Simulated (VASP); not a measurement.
# FeH6C2 (Fm-3m) in VASP: further runs, part 2 of 2

VASP 6.6.1.

### 4 Single point, r2SCAN

POSCAR reads:

```
FeH6C2
1.0
    0.0000000000      2.9526670000      2.9526670000
    2.9526670000      0.0000000000      2.9526670000
    2.9526670000      2.9526670000      0.0000000000
H Fe C
6 1 2
Direct
    0.7580000000      0.2420000000      0.2420000000
    0.2420000000      0.7580000000      0.2420000000
    0.2420000000      0.7580000000      0.7580000000
    0.7580000000      0.2420000000      0.7580000000
    0.2420000000      0.2420000000      0.7580000000
    0.7580000000      0.7580000000      0.2420000000
    0.0000000000      0.0000000000      0.0000000000
    0.2500000000      0.2500000000      0.2500000000
    0.7500000000      0.7500000000      0.7500000000
```

INCAR.step1 reads:

```
SYSTEM = FeH6C2
PREC = Accurate ; ENCUT = 520
ISMEAR = -5 ; SIGMA = 0.1
LREAL = .False. ; LASPH = .True.
NELM = 100 ; NBANDS = 21
GGA = PE ; ALGO = Normal
EDIFF = 1E-4 ; LWAVE = .True.
LCHARG = .False.
```

INCAR.step2 reads:

```
SYSTEM = FeH6C2
PREC = Accurate ; ENCUT = 520
EDIFF = 1E-7 ; ISMEAR = -5
SIGMA = 0.1 ; LREAL = .False.
LASPH = .True. ; NELM = 100
ALGO = Normal ; ISIF = 2
LWAVE = .False. ; LCHARG = .False.
METAGGA = R2SCAN ; LMIXTAU = .True.
NBANDS = 21 ; ISTART = 1
```

KPOINTS reads:

```
Automatic mesh
0
Gamma
  5 5 5
  0 0 0
```

Potentials or basis: VASP PAW PBE potentials, release 64 (H, Fe, C).

Run with:

```bash
> cat potpaw_PBE.64/H/POTCAR potpaw_PBE.64/Fe/POTCAR potpaw_PBE.64/C/POTCAR > POTCAR
> cp INCAR.step1 INCAR
> mpirun -np 1 vasp_std > vasp.out
> cp INCAR.step2 INCAR
> mpirun -np 1 vasp_std > vasp.out
```

OUTCAR:

```text
SYSTEM = FeH6C2
   PREC = Accurate
   ENCUT = 520
   EDIFF = 1E-7
   ISMEAR = -5
   LREAL = .False.
   LASPH = .True.
   NELM = 100
   ISIF = 2
   METAGGA = R2SCAN
   ISTART = 1

 ion  position               nearest neighbor table
   1  0.758  0.242  0.242-   7 1.43
   2  0.242  0.758  0.242-   7 1.43
   3  0.242  0.758  0.758-   7 1.43
   4  0.758  0.242  0.758-   7 1.43
   5  0.242  0.242  0.758-   7 1.43
   6  0.758  0.758  0.242-   7 1.43
   7  0.000  0.000  0.000-   1 1.43   2 1.43   3 1.43   4 1.43   5 1.43   6 1.43   9 2.56   9 2.56
                             9 2.56   8 2.56   9 2.56   8 2.56   8 2.56   8 2.56
[... 441 lines left out ...]
  in kB       53.7004653     53.7004653     53.7004653      0.0000000      0.0000000      0.0000000
  external PRESSURE =      53.7004653 kB  Pullay stress =       0.0000000 kB

 VOLUME and BASIS-vectors are now :
 -----------------------------------------------------------------------------
  energy-cutoff  :      520.00
  volume of cell :       51.48
      direct lattice vectors                 reciprocal lattice vectors
     0.000000000  2.952667000  2.952667000    -0.169338432  0.169338432  0.169338432
     2.952667000  0.000000000  2.952667000     0.169338432 -0.169338432  0.169338432
     2.952667000  2.952667000  0.000000000     0.169338432  0.169338432 -0.169338432

 POSITION                                       TOTAL-FORCE (eV/Angst)
 -----------------------------------------------------------------------------------
      1.42909      2.95267      2.95267         2.421361     -0.000000     -0.000000
      2.95267      1.42909      2.95267         0.000000      2.421361     -0.000000
      4.47624      2.95267      2.95267        -2.421361     -0.000000     -0.000000
      2.95267      4.47624      2.95267         0.000000     -2.421361     -0.000000
      2.95267      2.95267      1.42909         0.000000     -0.000000      2.421361
      2.95267      2.95267      4.47624         0.000000     -0.000000     -2.421361
      0.00000      0.00000      0.00000         0.000000     -0.000000     -0.000000
      1.47633      1.47633      1.47633        -0.000000     -0.000000     -0.000000
      4.42900      4.42900      4.42900         0.000000      0.000000     -0.000000
 -----------------------------------------------------------------------------------
    total drift:                                0.000000      0.000000      0.000000

  FREE ENERGIE OF THE ION-ELECTRON SYSTEM (eV)
  ---------------------------------------------------
  free  energy   TOTEN  =       -39.4126031158 eV

  energy  without entropy=      -39.4126031158  energy(sigma->0) =      -39.41260312
```

OUTCAR.step1:

```text
SYSTEM = FeH6C2
   PREC = Accurate
   ENCUT = 520
   ISMEAR = -5
   LREAL = .False.
   LASPH = .True.
[... 474 lines left out ...]
      0.00000      0.00000      0.00000        -0.000000     -0.000000     -0.000000
      1.47633      1.47633      1.47633        -0.000000     -0.000000     -0.000000
      4.42900      4.42900      4.42900         0.000000     -0.000000      0.000000
 -----------------------------------------------------------------------------------
    total drift:                                0.000000      0.000000      0.000000

  FREE ENERGIE OF THE ION-ELECTRON SYSTEM (eV)
  ---------------------------------------------------
  free  energy   TOTEN  =       -32.4900385074 eV

  energy  without entropy=      -32.4900385074  energy(sigma->0) =      -32.49003851
```

It took 1.9 min on 1 thread of Intel Xeon 8259CL, shared host; peak memory 0.19 GiB.

What came out:

```yaml
Free_energy: -39.4126 eV
Pressure: 5.4 GPa
Largest_force: 2.421 eV/Å
Band_gap_on_the_k_mesh: 0.02 eV (least direct gap 1.24 eV)
```

Forces in eV/Å, atoms in the order of the input:
```
H    2.421  0.000  0.000
H    0.000  2.421  0.000
H   -2.421  0.000  0.000
H    0.000 -2.421  0.000
H    0.000  0.000  2.421
H    0.000  0.000 -2.421
Fe   0.000  0.000  0.000
C    0.000  0.000  0.000
C    0.000  0.000  0.000
```

Levels at points of the mesh, in eV from the valence-band top:
```tsv
k point	band 8	band 9	band 10	band 11	band 12	band 13	band 14	band 15
(0.00, 0.00, 0.00)	-2.37	-2.37	-2.37	-1.28	0.02	0.02	0.02	0.95
```

Caveat: the cell stands under pressure; the PAW data sets were made with another functional, which shifts forces and pressure a little; an odd mesh through Γ misses points on the zone boundary, where band edges can lie.

### 5 Single point, r2SCAN+U

POSCAR is that of step 4.

INCAR.step1 reads:

```
PREC = Accurate
ENCUT = 520
ISMEAR = -5
SIGMA = 0.1
LREAL = F
LASPH = T
NELM = 150
LMAXMIX = 4
LDAU = T
LDAUTYPE = 2
LDAUL = -1 2 -1
LDAUU = 0 2 0
LDAUJ = 0 0 0
NELECT = 23.0
NBANDS = 21
GGA = PE
ALGO = Normal
EDIFF = 1E-4
LWAVE = T
LCHARG = F
```

INCAR.step2 reads:

```
PREC = Accurate
ENCUT = 520
EDIFF = 1E-7
ISMEAR = -5
SIGMA = 0.1
LREAL = F
LASPH = T
NELM = 150
ALGO = Normal
ISIF = 2
LWAVE = F
LCHARG = F
LMAXMIX = 4
LDAU = T
LDAUTYPE = 2
LDAUL = -1 2 -1
LDAUU = 0 2 0
LDAUJ = 0 0 0
LDAUPRINT = 1
METAGGA = R2SCAN
LMIXTAU = T
NELECT = 23.0
NBANDS = 21
ISTART = 1
```

KPOINTS reads:

```
Automatic mesh
0
Gamma
  5 5 5
```

Run with:

```bash
> cat potpaw_PBE.64/H/POTCAR potpaw_PBE.64/Fe/POTCAR potpaw_PBE.64/C/POTCAR > POTCAR
> cp INCAR.step1 INCAR
> mpirun -np 1 vasp_std > vasp.out
> cp INCAR.step2 INCAR
> mpirun -np 1 vasp_std > vasp.out
```

Wall time 1.8 min (1 thread of Intel Xeon 8259CL, shared host); peak memory 0.18 GiB.

Results (log left out):

```
Free energy   : -33.4623 eV
Largest force : 2.328 eV/Å
```

Forces in eV/Å, atoms in the order of the input:
```
H    2.328  0.000  0.000
H    0.000  2.328  0.000
H   -2.328  0.000  0.000
H    0.000 -2.328  0.000
H    0.000  0.000  2.328
H    0.000  0.000 -2.328
Fe   0.000  0.000  0.000
C    0.000  0.000  0.000
C    0.000  0.000  0.000
```

Levels at points of the mesh, in eV from the Fermi level:
| k point | band 8 | band 9 | band 10 | band 11 | band 12 | band 13 | band 14 | band 15 |
| --- | --- | --- | --- | --- | --- | --- | --- | --- |
| (0.00, 0.00, 0.00) | -3.61 | -3.61 | -3.61 | -2.28 | -0.95 | -0.95 | -0.95 | -0.03 |

Eigenvalues of the final occupation matrices:
```csv
site,spin,trace,eigenvalues
site 7 d,1,3.54,0.65 0.65 0.75 0.75 0.75
site 7 d,2,3.54,0.65 0.65 0.75 0.75 0.75
```

Caveat: the k points lie up to 0.37 Å⁻¹ apart, too coarse for converged energies and pressures of a metal; the cell carries a net charge on a neutralising background, which shifts energy and pressure; the cell is charged against a uniform background, so pressure and absolute levels hang on convention; the PAW data sets were made with another functional, which shifts forces and pressure a little; the run has no spin polarisation; U without spin polarisation on a metal has little footing; the U is typed as a test and isn't derived for this compound; tetrahedron occupations give inexact forces and stress in metals.
